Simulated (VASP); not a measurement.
# Ti2W3C5 (I4/mmm) in VASP: single point with PBE

Aim: the single point of Ti2W3C5 with PBE.

Program: VASP 6.6.1. These are calculated values, not measurements. Logs are shortened: lines on timing, memory, paths and dates and some standing lists are left out, and cuts for length are marked.

## 1. The cell of the first run

It takes space group I4/mmm (No. 139, tetragonal). Conventional cell: a = 3.084 Å, b = 3.084 Å, c = 21.739 Å, α = 90.00°, β = 90.00°, γ = 90.00°. Within 2.8 Å of Ti (site symmetry 4mm) lie 6 C at 2.14 to 2.18 Å. W (site symmetry 4/mmm) has 6 C at 2.18 to 2.21 Å within 2.9 Å. W (site symmetry 4mm) has 6 C at 2.11 to 2.24 Å within 2.8 Å. Within 2.9 Å of C (site symmetry 4mm) lie 1 Ti at 2.17 Å and 5 W at 2.18 to 2.21 Å. C (site symmetry 4mm) has 1 W at 2.11 Å and 5 Ti at 2.14 to 2.18 Å within 2.8 Å. C (site symmetry 4/mmm) has 6 W at 2.18 to 2.24 Å within 2.9 Å.

## 2. Single point, PBE

INCAR

```
PREC     = Accurate       # precision mode
ENCUT    = 800            # plane-wave cutoff, eV
EDIFF    = 1E-6           # SCF threshold, eV
ISMEAR   = 0              # smearing method
SIGMA    = 0.1            # smearing width, eV
LREAL    = F              # projectors in reciprocal space
LASPH    = T              # aspherical terms in the spheres
NELM     = 120            # most SCF steps
ALGO     = Normal         # electronic algorithm
ISIF     = 2              # what is computed and relaxed
LWAVE    = F              # write WAVECAR
LCHARG   = F              # write CHGCAR
GGA      = PE             # functional
NBANDS   = 54             # bands
GGA_COMPAT= F            
KPAR     = 8
```

KPOINTS

```
regular mesh
0
Gamma
  8 8 8
```

POSCAR

```
Ti2W3C5
1.0
   -1.5419698186      1.5419698186     10.8696699261
    1.5419698186     -1.5419698186     10.8696699261
    1.5419698186      1.5419698186    -10.8696699261
Ti W C
2 3 5
Direct
    0.7985111774      0.7985111774      0.0000000000
    0.2014888226      0.2014888226      0.0000000000
    0.0000000000      0.0000000000      0.0000000000
    0.3970264272      0.3970264272      0.0000000000
    0.6029735728      0.6029735728      0.0000000000
    0.8982656455      0.8982656455      0.0000000000
    0.3001216686      0.3001216686      0.0000000000
    0.6998783314      0.6998783314      0.0000000000
    0.1017343545      0.1017343545      0.0000000000
    0.5000000000      0.5000000000      0.0000000000
```

Potentials or basis: VASP PAW PBE potentials, release 64 (Ti_sv, W_sv, C).

Run with:

```
$ cat potpaw_PBE.64/Ti_sv/POTCAR potpaw_PBE.64/W_sv/POTCAR potpaw_PBE.64/C/POTCAR > POTCAR
$ mpirun -np 8 vasp_std > vasp.out
```

OUTCAR:

```text
PREC = Accurate
   ENCUT = 800
   EDIFF = 1E-6
   ISMEAR = 0
   LREAL = F
   LASPH = T
   NELM = 120
   ISIF = 2
   GGA = PE

 ion  position               nearest neighbor table
   1  0.799  0.799  0.000-   8 2.14   6 2.17   7 2.18   7 2.18   7 2.18   7 2.18   4 3.06   4 3.06
                             4 3.06   4 3.06
   2  0.201  0.201  0.000-   7 2.14   9 2.17   8 2.18   8 2.18   8 2.18   8 2.18   5 3.06   5 3.06
                             5 3.06   5 3.06
   3  0.000  0.000  0.000-  10 2.18  10 2.18  10 2.18  10 2.18   9 2.21   6 2.21   5 3.13   5 3.13
                             4 3.13   4 3.13   4 3.13   5 3.13   4 3.13   5 3.13
   4  0.397  0.397  0.000-   7 2.11   6 2.18   6 2.18   6 2.18   6 2.18  10 2.24   1 3.06   1 3.06
                             1 3.06   1 3.06   3 3.13   3 3.13   3 3.13   3 3.13
   5  0.603  0.603  0.000-   8 2.11   9 2.18   9 2.18   9 2.18   9 2.18  10 2.24   2 3.06   2 3.06
                             2 3.06   2 3.06   3 3.13   3 3.13   3 3.13   3 3.13
   6  0.898  0.898  0.000-   1 2.17   4 2.18   4 2.18   4 2.18   4 2.18   3 2.21
   7  0.300  0.300  0.000-   4 2.11   2 2.14   1 2.18   1 2.18   1 2.18   1 2.18
   8  0.700  0.700  0.000-   5 2.11   1 2.14   2 2.18   2 2.18   2 2.18   2 2.18
   9  0.102  0.102  0.000-   2 2.17   5 2.18   5 2.18   5 2.18   5 2.18   3 2.21
  10  0.500  0.500  0.000-   3 2.18   3 2.18   3 2.18   3 2.18   5 2.24   4 2.24

  LATTYP: Found a body centered tetragonal cell.
 ALAT       =     3.0839396372
 C/A-ratio  =     7.0492105585

  Lattice vectors:

 A1 = (  -1.5419698186,   1.5419698186,  10.8696699261)
 A2 = (   1.5419698186,  -1.5419698186,  10.8696699261)
 A3 = (   1.5419698186,   1.5419698186, -10.8696699261)

Analysis of symmetry for initial positions (statically):
=====================================================================
 Subroutine PRICEL returns:
 Original cell was already a primitive cell.

 Routine SETGRP: Setting up the symmetry group for a
 body centered tetragonal supercell.

 Subroutine GETGRP returns: Found 16 space group operations
 (whereof 16 operations were pure point group operations)
 out of a pool of 16 trial point group operations.

The static configuration has the point symmetry D_4h.

Analysis of symmetry for dynamics (positions and initial velocities):
=====================================================================
 Subroutine PRICEL returns:
 Original cell was already a primitive cell.

 Routine SETGRP: Setting up the symmetry group for a
 body centered tetragonal supercell.

 Subroutine GETGRP returns: Found 16 space group operations
 (whereof 16 operations were pure point group operations)
 out of a pool of 16 trial point group operations.

The dynamic configuration has the point symmetry D_4h.

 Subroutine INISYM returns: Found 16 space group operations
 (whereof 16 operations are pure point group operations),
 and found     1 'primitive' translations

----------------------------------------------------------------------------------------

                                     Primitive cell

  volume of cell :     103.3780

  direct lattice vectors                    reciprocal lattice vectors
    -1.541969819  1.541969819 10.869669926     0.000000000  0.324260562  0.045999557
     1.541969819 -1.541969819 10.869669926     0.324260562  0.000000000  0.045999557
     1.541969819  1.541969819-10.869669926     0.324260562  0.324260562  0.000000000

  length of vectors
    11.086255732 11.086255732 11.086255732     0.327507055  0.327507055  0.458573685

  position of ions in fractional coordinates (direct lattice)
     0.798511177  0.798511177  0.000000000
     0.201488823  0.201488823  0.000000000
     0.000000000  0.000000000  0.000000000
     0.397026427  0.397026427  0.000000000
     0.602973573  0.602973573  0.000000000
     0.898265645  0.898265645  0.000000000
     0.300121669  0.300121669  0.000000000
     0.699878331  0.699878331  0.000000000
     0.101734355  0.101734355  0.000000000
     0.500000000  0.500000000  0.000000000

  ion indices of the primitive-cell ions
   primitive index   ion index
                 1           1
                 2           2
                 3           3
                 4           4
                 5           5
                 6           6
                 7           7
                 8           8
                 9           9
                10          10

----------------------------------------------------------------------------------------

 KPOINTS: regular mesh

Automatic generation of k-mesh.
 Grid dimensions read from file:
 generate k-points for:    8    8    8

 Generating k-lattice:

  Cartesian coordinates                     Fractional coordinates (reciprocal lattice)
     0.000000000  0.040532570  0.005749945     0.125000000  0.000000000  0.000000000
     0.040532570  0.000000000  0.005749945     0.000000000  0.125000000  0.000000000
     0.040532570  0.040532570  0.000000000     0.000000000  0.000000000  0.125000000

  Length of vectors
     0.040938382  0.040938382  0.057321711

  Shift w.r.t. Gamma in fractional coordinates (k-lattice)
     0.000000000  0.000000000  0.000000000

 Subroutine IBZKPT returns following result:
 ===========================================

 Found     59 irreducible k-points:

 Following reciprocal coordinates:
            Coordinates               Weight
  0.000000  0.000000  0.000000      1.000000
  0.125000  0.000000  0.000000      8.000000
  0.250000  0.000000  0.000000      8.000000
  0.375000  0.000000 -0.000000      8.000000
  0.500000  0.000000  0.000000      4.000000
  0.125000  0.125000  0.000000      8.000000
[... 16 lines left out ...]
  0.250000  0.125000  0.125000     16.000000
  0.375000  0.125000  0.125000      8.000000
 [... further k-points ...]
   k-points           NKPTS =     59   k-points in BZ     NKDIM =     59   number of bands    NBANDS=     54
   number of dos      NEDOS =    301   number of ions     NIONS =     10
   total plane-waves  NPLWV = ******
   dimension x,y,z NGX =   108 NGY =  108 NGZ =  108
   dimension x,y,z NGXF=   216 NGYF=  216 NGZF=  216
   ions per type =               2   3   5
   NGX,Y,Z   is equivalent  to a cutoff of  16.20, 16.20, 16.20 a.u.
   NGXF,Y,Z  is equivalent  to a cutoff of  32.39, 32.39, 32.39 a.u.
 SYSTEM =  unknown system
   PREC   = accura    normal or accurate (medium, high low for compatibility)
   ISTART =      0    job   : 0-new  1-cont  2-samecut
   ICHARG =      2    charge: 1-file 2-atom 10-const
   ISPIN  =      1    spin polarized calculation?
   LNONCOLLINEAR =      F non collinear calculations
   LSORBIT =      F    spin-orbit coupling
   LASPH  =      T    aspherical Exc in radial PAW
   ENCUT  =  800.0 eV  58.80 Ry    7.67 a.u.  25.57 25.57 25.57*2*pi/ulx,y,z
   NELM   =    120;   NELMIN=  2; NELMDL= -5     # of ELM steps
   EDIFF  = 0.1E-05   stopping-criterion for ELM
   LREAL  =      F    real-space projection
   EDIFFG = 0.1E-04   stopping-criterion for IOM
   NSW    =      0    number of steps for IOM
   IBRION =     -1    ionic relax: 0-MD 1-quasi-New 2-CG
   NFREE  =      0    steps in history (QN), initial steepest desc. (CG)
   ISIF   =      2    stress and relaxation
   ISYM   =      2    0-nonsym 1-usesym 2-fastsym
   POTIM  = 0.5000    time-step for ionic-motion
   TEBEG  =    0.0;   TEEND  =   0.0 temperature during run
   PSTRESS=    0.0 pullay stress
   NELECT =      86.0000    total number of electrons
   NUPDOWN=      -1.0000    fix difference up-down
   EMIN   =  10.00;   EMAX   =-10.00  energy-range for DOS
   EFERMI =   0.00;   METHOD = LEGACY
   ISMEAR =     0;   SIGMA  =   0.10  broadening in eV -4-tet -1-fermi 0-gaus
   EFERMI_NEDOS =   21; number of points for ismear=-14 and -15
   IALGO  =     38    algorithm
   IMIX   =      4    mixing-type and parameters
     AMIX     =   0.40;   BMIX     =  1.00
     AMIX_MAG =   1.60;   BMIX_MAG =  1.00
  volume/ion in A,a.u.               =      10.34        69.76
  Fermi-wavevector in a.u.,A,eV,Ry     =   1.539684  2.909581 32.254339  2.370627
  Thomas-Fermi vector in A             =   2.645877
   LORBIT       =      0    0 simple, 1 ext, 2 COOP (PROOUT), +10 PAW based schemes
   GGA     = PE    functional components
   LHFCALC =     F    Hartree Fock is set to
   AEXX    =    0.0000 exact exchange contribution
   IVDW    =     0    specifies the selected vdW correction
   LEPSILON=     F    determine dielectric tensor
   LRPA    =     F    only Hartree local field effects (RPA)
 non-spin polarized calculation
 Gauss-broadening in eV      SIGMA  =   0.10
  energy-cutoff  :      800.00
  volume of cell :      103.38
 maximum number of plane-waves:      5336
 NGX is ok and might be reduce to   108

 number of electron      86.0000000 magnetization

 Free energy of the ion-electron system (eV)
  ---------------------------------------------------
  ext. energy  EPLUGINS =         0.00000000
  ---------------------------------------------------
  free energy    TOTEN  =      -102.92851654 eV

  energy without entropy =     -102.91325294  energy(sigma->0) =     -102.92088474

 E-fermi :  11.4466     XC(G=0): -13.3452

 val. band max:       11.4449490383   @ k =   0.3750   0.2500   0.0000
 cond. band min:      11.4546470708   @ k =   0.5000   0.2500   0.1250
 fundamental gap:      0.0096980325
 Fermi energy:        11.4465714726

 k-point     1 :       0.0000    0.0000    0.0000
  band No.  band energies     occupation
      1     -63.8961      2.00000
      2     -63.8288      2.00000
      3     -63.8252      2.00000
      4     -45.7163      2.00000
      5     -45.6626      2.00000
      6     -28.2828      2.00000
[... 46 lines left out ...]
     53      13.3240      0.00000
     54      13.3584      0.00000
[... 1309 lines left out ...]
     53      14.2484      0.00000
     54      14.4649      0.00000

 [... further k-points ...]

------------------------ aborting loop because EDIFF is reached ----------------------------------------

  FORCE on cell =-STRESS in cart. coord.  units (eV):
  Direction    XX          YY          ZZ          XY          YZ          ZX
  --------------------------------------------------------------------------------------
  -------------------------------------------------------------------------------------
  Total        0.2636606      0.2636606      0.2366556      0.0000000      0.0000000      0.0000000
  in kB        4.0862760      4.0862760      3.6677463      0.0000000      0.0000000      0.0000000
  external PRESSURE =       3.9467661 kB  Pullay stress =       0.0000000 kB

 VOLUME and BASIS-vectors are now :
 -----------------------------------------------------------------------------
  energy-cutoff  :      800.00
  volume of cell :      103.38
      direct lattice vectors                 reciprocal lattice vectors
    -1.541969819  1.541969819 10.869669926     0.000000000  0.324260562  0.045999557
     1.541969819 -1.541969819 10.869669926     0.324260562  0.000000000  0.045999557
     1.541969819  1.541969819-10.869669926     0.324260562  0.324260562  0.000000000

 POSITION                                       TOTAL-FORCE (eV/Angst)
 -----------------------------------------------------------------------------------
      0.00000      0.00000     17.35911         0.000000      0.000000     -0.007180
      0.00000      0.00000      4.38023         0.000000      0.000000      0.007180
      0.00000      0.00000      0.00000        -0.000000     -0.000000     -0.000000
      0.00000      0.00000      8.63109         0.000000      0.000000     -0.017642
      0.00000      0.00000     13.10825         0.000000      0.000000      0.017642
      0.00000      0.00000     19.52770        -0.000000     -0.000000     -0.019795
      0.00000      0.00000      6.52445         0.000000      0.000000      0.008650
      0.00000      0.00000     15.21489        -0.000000     -0.000000     -0.008650
      0.00000      0.00000      2.21164        -0.000000     -0.000000      0.019795
      0.00000      0.00000     10.86967        -0.000000     -0.000000     -0.000000
 -----------------------------------------------------------------------------------
    total drift:                                0.000000      0.000000     -0.000000

  FREE ENERGIE OF THE ION-ELECTRON SYSTEM (eV)
  ---------------------------------------------------
  free  energy   TOTEN  =      -102.9285165418 eV

  energy  without entropy=     -102.9132529417  energy(sigma->0) =     -102.92088474
```

It took 42 min on 8 MPI ranks of Intel Xeon Platinum 8375C at 2.90GHz (Ice Lake), shared host; peak memory 2.4 GiB.

What came out:

| Item | Value |
| --- | --- |
| Free energy | -102.9285 eV |
| Pressure | 0.4 GPa |
| Largest force | 0.020 eV/Å |
| Band gap on the k mesh | zero (bands 43 and 44 overlap by 2.01 eV) |

Forces on the atoms (eV/Å):
```
Ti   0.000  0.000 -0.007
Ti   0.000  0.000  0.007
W    0.000  0.000  0.000
W    0.000  0.000 -0.018
W    0.000  0.000  0.018
C    0.000  0.000 -0.020
C    0.000  0.000  0.009
C    0.000  0.000 -0.009
C    0.000  0.000  0.020
C    0.000  0.000  0.000
```

Levels at points of the mesh, in eV from the Fermi level:
```
           k point  band 39  band 40  band 41  band 42  band 43  band 44  band 45  band 46  band 47  band 48
(0.00, 0.00, 0.00)    -1.86    -1.86    -1.62    -0.65    -0.65    -0.52    -0.38    -0.31    -0.31    -0.18
(0.50, 0.00, 0.00)    -3.66    -3.61     0.30     0.33     0.94     1.20     1.40     1.53     1.87     1.95
(0.50, 0.50, 0.00)    -3.01    -1.89    -1.59    -1.35    -0.61     0.50     0.74     1.59     1.81     2.07
(0.50, 0.50, 0.50)    -2.05    -1.84    -1.84    -1.56    -0.93    -0.93    -0.51    -0.42     0.02     0.43
```

Caveat: spin-orbit coupling is left out, which moves the levels of the heavy elements.
